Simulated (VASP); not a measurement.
**WSe2 (r.ap): single point with PBEsol**

The system is WSe2 (r.ap), a slab with vacuum.

```
CELL_PARAMETERS angstrom
3.26785 0.00000 0.00000
-1.63392 2.83004 0.00000
0.00000 0.00000 24.68000
ATOMIC_POSITIONS crystal
Se 0.66667 0.33333 0.31043
Se 0.66667 0.33333 0.44599
W 0.33333 0.66667 0.37817
```

```yaml
Program: VASP 6.6.1
Task: single point
Functional: PBEsol
Potentials_or_basis: VASP PAW PBE potentials, release 64 (Se, W_sv)
Cutoff: 400 eV
k_mesh: 12 × 12 × 1
Occupations: gaussian, width 0.04 eV
Spin: no spin polarisation
```

The largest force is 0.094 eV/Å. The band gap on the k mesh is 1.69 eV, indirect (least direct gap 1.70 eV).

Forces in eV/Å, atoms in the order of the input:
```
Se   0.000  0.000 -0.094
Se   0.000  0.000  0.060
W    0.000  0.000  0.034
```

Levels at points of the mesh, in eV from the valence-band top:
| k point | band 10 | band 11 | band 12 | band 13 | band 14 | band 15 | band 16 | band 17 |
| --- | --- | --- | --- | --- | --- | --- | --- | --- |
| (0.00, 0.00, 0.00) | -2.26 | -1.17 | -1.17 | -0.42 | 3.07 | 3.07 | 3.26 | 3.26 |
| (0.50, 0.00, 0.00) | -3.00 | -2.19 | -1.03 | -0.84 | 2.54 | 2.86 | 3.76 | 4.46 |

Wall time 65 s on 1 thread of Intel(R) Xeon(R) Platinum 8488C (Sapphire Rapids) (shared host), peak memory 0.31 GiB.

Caveat: the PAW data sets were made with another functional, which shifts forces and pressure a little; spin-orbit coupling is left out, which moves the levels of the heavy elements.
